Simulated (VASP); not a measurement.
# Al2Ru (I4/mmm) in VASP: notebook

The runs below take Al2Ru through single point, with r2SCAN.

Program: VASP 6.6.1. These are calculated values, not measurements. Logs are shortened: lines on timing, memory, paths and dates and some standing lists are left out, and cuts for length are marked.

### 1 The cell of the first run

It takes space group I4/mmm (No. 139, tetragonal). The conventional cell has a = 3.151 Å, b = 3.151 Å, c = 8.539 Å, α = 90.00°, β = 90.00°, γ = 90.00°. Within 3.4 Å of Al (site symmetry 4mm) lie 5 Ru at 2.61 to 2.92 Å and 9 Al at 2.71 to 3.15 Å. Ru (site symmetry 4/mmm) has 10 Al at 2.61 to 2.92 Å and 4 Ru at 3.15 Å within 3.4 Å.

### 2 Single point, r2SCAN (14.13 Å³/atom)

Contents of POSCAR:

```
Al2Ru
1.0
   -1.5754124532      1.5754124532      4.2694639323
    1.5754124532     -1.5754124532      4.2694639323
    1.5754124532      1.5754124532     -4.2694639323
Al Ru
2 1
Direct
    0.6584117456      0.6584117456      0.0000000000
    0.3415882544      0.3415882544      0.0000000000
    0.0000000000      0.0000000000      0.0000000000
```

Contents of INCAR.step1:

```
SYSTEM = Al2Ru
PREC = Accurate ; ENCUT = 520
ISMEAR = 0 ; SIGMA = 0.1
LREAL = .FALSE. ; LASPH = .TRUE.
NELM = 100 ; NBANDS = 17
GGA = PE ; ALGO = Normal
EDIFF = 1E-4 ; LWAVE = .TRUE.
LCHARG = .FALSE.
```

Contents of INCAR.step2:

```
SYSTEM = Al2Ru
PREC = Accurate ; ENCUT = 520
EDIFF = 1E-7 ; ISMEAR = 0
SIGMA = 0.1 ; LREAL = .FALSE.
LASPH = .TRUE. ; NELM = 100
ALGO = Normal ; ISIF = 2
LWAVE = .FALSE. ; LCHARG = .FALSE.
METAGGA = R2SCAN ; LMIXTAU = .TRUE.
NBANDS = 17 ; ISTART = 1
```

Contents of KPOINTS:

```
regular mesh
0
G
  18 18 18
  0 0 0
```

Potentials or basis: VASP PAW PBE potentials, release 64 (Al, Ru_pv).

Started as:

```
$ cat potpaw_PBE.64/Al/POTCAR potpaw_PBE.64/Ru_pv/POTCAR > POTCAR
$ cp INCAR.step1 INCAR
$ mpirun -np 1 vasp_std > vasp.out
$ cp INCAR.step2 INCAR
$ mpirun -np 1 vasp_std > vasp.out
```

OUTCAR:

```text
SYSTEM = Al2Ru
   PREC = Accurate
   ENCUT = 520
   EDIFF = 1E-7
   ISMEAR = 0
   LREAL = .FALSE.
   LASPH = .TRUE.
   NELM = 100
   ISIF = 2
   METAGGA = R2SCAN
   ISTART = 1

 ion  position               nearest neighbor table
   1  0.658  0.658  0.000-   3 2.61   3 2.61   3 2.61   3 2.61   2 2.71   2 2.72   2 2.72   2 2.72
                             2 2.72   3 2.92
   2  0.342  0.342  0.000-   3 2.61   3 2.61   3 2.61   3 2.61   1 2.71   1 2.72   1 2.72   1 2.72
                             1 2.72   3 2.92
   3  0.000  0.000  0.000-   1 2.61   1 2.61   1 2.61   2 2.61   1 2.61   2 2.61   2 2.61   2 2.61
                             1 2.92   2 2.92

  LATTYP: Found a body centered tetragonal cell.
 ALAT       =     3.1508249064
 C/A-ratio  =     2.7100610533

  Lattice vectors:

 A1 = (  -1.5754124532,   1.5754124532,   4.2694639323)
 A2 = (   1.5754124532,  -1.5754124532,   4.2694639323)
 A3 = (   1.5754124532,   1.5754124532,  -4.2694639323)

Analysis of symmetry for initial positions (statically):
=====================================================================
 Subroutine PRICEL returns:
 Original cell was already a primitive cell.

 Routine SETGRP: Setting up the symmetry group for a
 body centered tetragonal supercell.

 Subroutine GETGRP returns: Found 16 space group operations
 (whereof 16 operations were pure point group operations)
 out of a pool of 16 trial point group operations.

The static configuration has the point symmetry D_4h.

Analysis of symmetry for dynamics (positions and initial velocities):
=====================================================================
 Subroutine PRICEL returns:
 Original cell was already a primitive cell.

 Routine SETGRP: Setting up the symmetry group for a
 body centered tetragonal supercell.

 Subroutine GETGRP returns: Found 16 space group operations
 (whereof 16 operations were pure point group operations)
 out of a pool of 16 trial point group operations.

The dynamic configuration has the point symmetry D_4h.

 Subroutine INISYM returns: Found 16 space group operations
 (whereof 16 operations are pure point group operations),
 and found     1 'primitive' translations

----------------------------------------------------------------------------------------

                                     Primitive cell

  volume of cell :      42.3859

  direct lattice vectors                    reciprocal lattice vectors
    -1.575412453  1.575412453  4.269463932     0.000000000  0.317377204  0.117110721
     1.575412453 -1.575412453  4.269463932     0.317377204  0.000000000  0.117110721
[... 90 lines left out ...]
   NSW    =      0    number of steps for IOM
   IBRION =     -1    ionic relax: 0-MD 1-quasi-New 2-CG
   NFREE  =      0    steps in history (QN), initial steepest desc. (CG)
   ISIF   =      2    stress and relaxation
   ISYM   =      2    0-nonsym 1-usesym 2-fastsym
   POTIM  = 0.5000    time-step for ionic-motion
   TEBEG  =    0.0;   TEEND  =   0.0 temperature during run
   PSTRESS=    0.0 pullay stress
   NELECT =      20.0000    total number of electrons
   NUPDOWN=      -1.0000    fix difference up-down
   EMIN   =  10.00;   EMAX   =-10.00  energy-range for DOS
   EFERMI =   0.00;   METHOD = LEGACY
   ISMEAR =     0;   SIGMA  =   0.10  broadening in eV -4-tet -1-fermi 0-gaus
   EFERMI_NEDOS =   21; number of points for ismear=-14 and -15
   IALGO  =     38    algorithm
   IMIX   =      4    mixing-type and parameters
     AMIX     =   0.40;   BMIX     =  1.00
     AMIX_MAG =   1.60;   BMIX_MAG =  1.00
  volume/ion in A,a.u.               =      14.13        95.34
  Fermi-wavevector in a.u.,A,eV,Ry     =   1.274513  2.408480 22.101071  1.624383
  Thomas-Fermi vector in A             =   2.407277
   LORBIT       =      0    0 simple, 1 ext, 2 COOP (PROOUT), +10 PAW based schemes
   METAGGA = R2SCAN    functional components
   LHFCALC =     F    Hartree Fock is set to
   AEXX    =    0.0000 exact exchange contribution
   IVDW    =     0    specifies the selected vdW correction
   LEPSILON=     F    determine dielectric tensor
   LRPA    =     F    only Hartree local field effects (RPA)
 non-spin polarized calculation
 Gauss-broadening in eV      SIGMA  =   0.10
  energy-cutoff  :      520.00
  volume of cell :       42.39
 maximum number of plane-waves:      1164
   NGX = 17   NGY = 17   NGZ = 17

 number of electron      19.9999999 magnetization

 Free energy of the ion-electron system (eV)
  ---------------------------------------------------
  ext. energy  EPLUGINS =         0.00000000
  ---------------------------------------------------
  free energy    TOTEN  =       -41.15351495 eV

  energy without entropy =      -41.15293340  energy(sigma->0) =      -41.15322418

 E-fermi :  10.2230     XC(G=0): -12.7108

 val. band max:       10.1987469119   @ k =  -0.2778   0.2778   0.0000
 cond. band min:      10.2552504380   @ k =   0.5000   0.5000   0.1667
 fundamental gap:      0.0565035261
 Fermi energy:        10.2229724651

 k-point     1 :       0.0000    0.0000    0.0000
  band No.  band energies     occupation
      1     -33.8495      2.00000
      2     -33.8495      2.00000
      3     -33.7569      2.00000
      4      -1.1748      2.00000
      5       4.5870      2.00000
      6       6.3978      2.00000
[... 457 lines left out ...]
      4      -0.2322      2.00000
      5       5.0796      2.00000
      6       6.3221      2.00000
[... 9 lines left out ...]
     16      18.7369      0.00000
     17      19.5250      0.00000

 [... further k-points ...]

------------------------ aborting loop because EDIFF is reached ----------------------------------------

  FORCE on cell =-STRESS in cart. coord.  units (eV):
  Direction    XX          YY          ZZ          XY          YZ          ZX
  --------------------------------------------------------------------------------------
  -------------------------------------------------------------------------------------
  Total       -1.3618861     -1.3618861     -1.3972078      0.0000000      0.0000000      0.0000000
  in kB      -51.4789249    -51.4789249    -52.8140764      0.0000000      0.0000000      0.0000000
  external PRESSURE =     -51.9239754 kB  Pullay stress =       0.0000000 kB

 VOLUME and BASIS-vectors are now :
 -----------------------------------------------------------------------------
  energy-cutoff  :      520.00
  volume of cell :       42.39
      direct lattice vectors                 reciprocal lattice vectors
    -1.575412453  1.575412453  4.269463932     0.000000000  0.317377204  0.117110721
     1.575412453 -1.575412453  4.269463932     0.317377204  0.000000000  0.117110721
     1.575412453  1.575412453 -4.269463932     0.317377204  0.317377204  0.000000000

 POSITION                                       TOTAL-FORCE (eV/Angst)
 -----------------------------------------------------------------------------------
      0.00000      0.00000      5.62213        -0.000000     -0.000000      0.012309
      0.00000      0.00000      2.91680         0.000000      0.000000     -0.012309
      0.00000      0.00000      0.00000         0.000000      0.000000      0.000000
 -----------------------------------------------------------------------------------
    total drift:                                0.000000      0.000000     -0.000000

  FREE ENERGIE OF THE ION-ELECTRON SYSTEM (eV)
  ---------------------------------------------------
  free  energy   TOTEN  =       -41.1535149536 eV

  energy  without entropy=      -41.1529333999  energy(sigma->0) =      -41.15322418
```

Run time: 80 min. Hardware: 1 thread of Oxide Virtual Turin-like, shared host; peak memory 0.44 GiB.

What came out:

| Quantity | Value |
| --- | --- |
| Free energy | -41.1535 eV |
| Pressure | -5.2 GPa |
| Largest force | 0.012 eV/Å |
| Band gap on the k mesh | zero (bands 10 and 11 overlap by 0.05 eV) |

Forces in eV/Å, atoms in the order of the input:
```
Al   0.000  0.000  0.012
Al   0.000  0.000 -0.012
Ru   0.000  0.000  0.000
```

Stress tensor (GPa, compression positive):
```
-5.15  0.00  0.00
 0.00 -5.15  0.00
 0.00  0.00 -5.28
```

Levels at points of the mesh, in eV from the Fermi level:
```
           k point  band 7  band 8  band 9  band 10  band 11  band 12  band 13  band 14
(0.00, 0.00, 0.00)   -2.14   -2.14   -2.12    -1.17     2.38     4.80     6.27     6.27
(0.50, 0.00, 0.00)   -3.00   -2.99   -2.77    -1.58     0.60     3.06     5.21     7.32
(0.50, 0.50, 0.00)   -3.62   -3.18   -1.27    -0.50     0.34     1.88     1.93     4.86
(0.50, 0.50, 0.50)   -2.67   -1.72   -1.72    -1.15     3.27     3.27     6.46     6.66
```

Caveat: the cell stands under tension; the PAW data sets were made with another functional, which shifts forces and pressure a little.

### 3 Single point, r2SCAN (14.54 Å³/atom)

This run uses another cell than the first one, of 14.54 Å³/atom.

Contents of POSCAR:

```
Al2Ru
1.0
   -1.5895630215      1.5895630215      4.3159363946
    1.5895630215     -1.5895630215      4.3159363946
    1.5895630215      1.5895630215     -4.3159363946
Al Ru
2 1
Direct
    0.6577090956      0.6577090956      0.0000000000
    0.3422909044      0.3422909044      0.0000000000
    0.0000000000      0.0000000000      0.0000000000
```

Contents of INCAR.step1:

```
PREC = Accurate
ENCUT = 520
ISMEAR = 0
SIGMA = 0.1
LREAL = F
LASPH = T
NELM = 60
NBANDS = 17
GGA = PE
ALGO = Normal
EDIFF = 1E-4
LWAVE = T
LCHARG = F
```

Contents of INCAR.step2:

```
PREC = Accurate
ENCUT = 520
EDIFF = 1E-6
ISMEAR = 0
SIGMA = 0.1
LREAL = F
LASPH = T
NELM = 60
ALGO = Normal
ISIF = 2
LWAVE = F
LCHARG = T
METAGGA = R2SCAN
LMIXTAU = T
LELF = T
LVHAR = T
NBANDS = 17
ISTART = 1
```

Contents of KPOINTS:

```
regular mesh
0
Gamma
  18 18 18
```

Potentials or basis: VASP PAW PBE potentials, release 64 (Al, Ru_pv).

Started as:

```
$ cat potpaw_PBE.64/Al/POTCAR potpaw_PBE.64/Ru_pv/POTCAR > POTCAR
$ cp INCAR.step1 INCAR
$ mpirun -np 1 vasp_std > vasp.out
$ cp INCAR.step2 INCAR
$ mpirun -np 1 vasp_std > vasp.out
```

It took 44 min on 1 thread of Oxide Virtual Turin-like, shared host; peak memory 0.45 GiB.

It converged, with:

| Quantity | Value |
| --- | --- |
| Free energy | -41.0962 eV |
| Pressure | -9.5 GPa |
| Largest force | 0.011 eV/Å |
| Band gap on the k mesh | zero (bands 10 and 11 overlap by 0.06 eV) |

Forces on the atoms (eV/Å):
```
Al   0.000  0.000  0.011
Al   0.000  0.000 -0.011
Ru   0.000  0.000  0.000
```

Stress tensor (GPa, compression positive):
```
-9.49  0.00  0.00
 0.00 -9.49  0.00
 0.00  0.00 -9.60
```

Levels at points of the mesh, in eV from the Fermi level:
```tsv
k point	band 8	band 9	band 10	band 11	band 12	band 13
(0.00, 0.00, 0.00)	-2.09	-2.09	-1.16	2.25	4.86	6.13
(0.50, 0.00, 0.00)	-2.90	-2.70	-1.54	0.55	2.91	5.13
(0.50, 0.50, 0.00)	-3.07	-1.28	-0.52	0.30	1.77	1.89
(0.50, 0.50, 0.50)	-1.68	-1.68	-1.14	3.21	3.21	6.45
```

Caveat: the cell stands under tension; the PAW data sets were made with another functional, which shifts forces and pressure a little.

### 4 Single point, r2SCAN

This run uses another cell than the first one, of 13.72 Å³/atom.

Contents of POSCAR:

```
Al2Ru
1.0
   -1.5609102542      1.5609102542      4.2224917107
    1.5609102542     -1.5609102542      4.2224917107
    1.5609102542      1.5609102542     -4.2224917107
Al Ru
2 1
Direct
    0.6590940354      0.6590940354      0.0000000000
    0.3409059646      0.3409059646      0.0000000000
    0.0000000000      0.0000000000      0.0000000000
```

Contents of INCAR.step1:

```
SYSTEM = Al2Ru
ALGO     = Normal         ! electronic algorithm
EDIFF    = 1E-4           ! SCF threshold, eV
ENCUT    = 520            ! plane-wave cutoff, eV
GGA      = PE             ! functional
ISMEAR   = 0              ! smearing method
LASPH    = .TRUE.         ! aspherical terms in the spheres
LCHARG   = .FALSE.        ! write CHGCAR
LREAL    = .FALSE.        ! projectors in reciprocal space
LWAVE    = .TRUE.         ! write WAVECAR
NBANDS   = 17             ! bands
NELM     = 100            ! most SCF steps
PREC     = Accurate       ! precision mode
SIGMA    = 0.1            ! smearing width, eV
```

Contents of INCAR.step2:

```
SYSTEM = Al2Ru
ALGO     = Normal         ! electronic algorithm
EDIFF    = 1E-6           ! SCF threshold, eV
ENCUT    = 520            ! plane-wave cutoff, eV
ISIF     = 2              ! what is computed and relaxed
ISMEAR   = 0              ! smearing method
ISTART   = 1            
LASPH    = .TRUE.         ! aspherical terms in the spheres
LCHARG   = .FALSE.        ! write CHGCAR
LMIXTAU  = .TRUE.       
LREAL    = .FALSE.        ! projectors in reciprocal space
LWAVE    = .FALSE.        ! write WAVECAR
METAGGA  = R2SCAN         ! meta-GGA
NBANDS   = 17             ! bands
NELM     = 100            ! most SCF steps
PREC     = Accurate       ! precision mode
SIGMA    = 0.1            ! smearing width, eV
```

Contents of KPOINTS:

```
k-points
0
G
  18 18 18
  0 0 0
```

Potentials or basis: VASP PAW PBE potentials, release 64 (Al, Ru_pv).

Started as:

```
$ cat potpaw_PBE.64/Al/POTCAR potpaw_PBE.64/Ru_pv/POTCAR > POTCAR
$ cp INCAR.step1 INCAR
$ mpirun -np 1 vasp_std > vasp.out
$ cp INCAR.step2 INCAR
$ mpirun -np 1 vasp_std > vasp.out
```

OUTCAR:

```text
SYSTEM = Al2Ru
   EDIFF = 1E-6
   ENCUT = 520
   ISIF = 2
   ISMEAR = 0
   ISTART = 1
   LASPH = .TRUE.
   LREAL = .FALSE.
   METAGGA = R2SCAN
   NELM = 100
   PREC = Accurate

 ion  position               nearest neighbor table
   1  0.659  0.659  0.000-   3 2.58   3 2.58   3 2.58   3 2.58   2 2.69   2 2.69   2 2.69   2 2.69
                             2 2.69   3 2.88
   2  0.341  0.341  0.000-   3 2.58   3 2.58   3 2.58   3 2.58   1 2.69   1 2.69   1 2.69   1 2.69
                             1 2.69   3 2.88
[... 680 lines left out ...]
  FORCE on cell =-STRESS in cart. coord.  units (eV):
  Direction    XX          YY          ZZ          XY          YZ          ZX
  --------------------------------------------------------------------------------------
  -------------------------------------------------------------------------------------
  Total       -0.0179395     -0.0179395     -0.0408825      0.0000000     -0.0000000      0.0000000
  in kB       -0.6984522     -0.6984522     -1.5917073      0.0000000     -0.0000000      0.0000000
  external PRESSURE =      -0.9962039 kB  Pullay stress =       0.0000000 kB

 VOLUME and BASIS-vectors are now :
 -----------------------------------------------------------------------------
  energy-cutoff  :      520.00
  volume of cell :       41.15
      direct lattice vectors                 reciprocal lattice vectors
    -1.560910254  1.560910254  4.222491711     0.000000000  0.320325912  0.118413495
     1.560910254 -1.560910254  4.222491711     0.320325912  0.000000000  0.118413495
     1.560910254  1.560910254 -4.222491711     0.320325912  0.320325912  0.000000000

 POSITION                                       TOTAL-FORCE (eV/Angst)
 -----------------------------------------------------------------------------------
      0.00000      0.00000      5.56604        -0.000000     -0.000000      0.012704
      0.00000      0.00000      2.87895        -0.000000     -0.000000     -0.012704
      0.00000      0.00000      0.00000         0.000000      0.000000     -0.000000
 -----------------------------------------------------------------------------------
    total drift:                                0.000000     -0.000000      0.000000

  FREE ENERGIE OF THE ION-ELECTRON SYSTEM (eV)
  ---------------------------------------------------
  free  energy   TOTEN  =       -41.1745025010 eV

  energy  without entropy=      -41.1740070052  energy(sigma->0) =      -41.17425475
```

OUTCAR.step1:

```text
SYSTEM = Al2Ru
   EDIFF = 1E-4
   ENCUT = 520
   GGA = PE
   ISMEAR = 0
[... 709 lines left out ...]
      0.00000      0.00000      5.56604        -0.000000     -0.000000      0.069341
      0.00000      0.00000      2.87895         0.000000      0.000000     -0.069341
      0.00000      0.00000      0.00000        -0.000000     -0.000000      0.000000
 -----------------------------------------------------------------------------------
    total drift:                                0.000000     -0.000000      0.000000

  FREE ENERGIE OF THE ION-ELECTRON SYSTEM (eV)
  ---------------------------------------------------
  free  energy   TOTEN  =       -18.7039082755 eV

  energy  without entropy=      -18.7026976460  energy(sigma->0) =      -18.70330296
```

OSZICAR.step1:

```text
N       E                     dE             d eps       ncg     rms          rms(c)
DAV:   1     0.118296694794E+03    0.11830E+03   -0.10621E+04 16888   0.109E+03
DAV:   2    -0.171438649688E+02   -0.13544E+03   -0.13146E+03 18873   0.283E+02
DAV:   3    -0.195379195684E+02   -0.23941E+01   -0.23815E+01 20100   0.383E+01
DAV:   4    -0.195585745567E+02   -0.20655E-01   -0.20647E-01 19710   0.367E+00
DAV:   5    -0.195590377551E+02   -0.46320E-03   -0.46318E-03 21210   0.496E-01    0.128E+01
DAV:   6    -0.190456636259E+02    0.51337E+00   -0.60174E+00 17159   0.207E+01    0.372E+00
DAV:   7    -0.187584866842E+02    0.28718E+00   -0.15167E+00 17107   0.102E+01    0.280E+00
DAV:   8    -0.187070855529E+02    0.51401E-01   -0.11222E-01 18279   0.310E+00    0.536E-01
DAV:   9    -0.187040630571E+02    0.30225E-02   -0.41063E-03 20285   0.406E-01    0.238E-01
DAV:  10    -0.187039406531E+02    0.12240E-03   -0.86159E-04 18535   0.254E-01    0.663E-02
DAV:  11    -0.187039082755E+02    0.32378E-04   -0.24771E-04 13467   0.144E-01
   1 F= -.18703908E+02 E0= -.18703303E+02  d E =-.121063E-02
```

Wall time 42 min (1 thread of Oxide Virtual Turin-like, shared host); peak memory 0.43 GiB.

What came out:

```yaml
Free_energy: -41.1745 eV
Pressure: -0.1 GPa
Largest_force: 0.013 eV/Å
Band_gap_on_the_k_mesh: zero (bands 10 and 11 overlap by 0.05 eV)
```

Forces in eV/Å, atoms in the order of the input:
```
Al   0.000  0.000  0.013
Al   0.000  0.000 -0.013
Ru   0.000  0.000  0.000
```

Stress tensor (GPa, compression positive):
```
-0.07  0.00  0.00
 0.00 -0.07  0.00
 0.00  0.00 -0.16
```

Levels at points of the mesh, in eV from the Fermi level:
| k point | band 6 | band 7 | band 8 | band 9 | band 10 | band 11 | band 12 | band 13 | band 14 | band 15 |
| --- | --- | --- | --- | --- | --- | --- | --- | --- | --- | --- |
| (0.00, 0.00, 0.00) | -3.96 | -2.21 | -2.21 | -2.11 | -1.18 | 2.51 | 4.72 | 6.42 | 6.42 | 6.58 |
| (0.50, 0.00, 0.00) | -4.89 | -3.11 | -3.03 | -2.84 | -1.63 | 0.66 | 3.21 | 5.29 | 7.41 | 8.98 |
| (0.50, 0.50, 0.00) | -3.83 | -3.73 | -3.29 | -1.26 | -0.48 | 0.38 | 1.97 | 1.99 | 4.92 | 5.63 |
| (0.50, 0.50, 0.50) | -4.15 | -2.78 | -1.76 | -1.76 | -1.15 | 3.33 | 3.33 | 6.47 | 6.85 | 8.94 |

Caveat: the PAW data sets were made with another functional, which shifts forces and pressure a little.

(Continued in part 2 of 2.)

The gap in the log of VASP goes by the Fermi energy; the results here count the filled bands.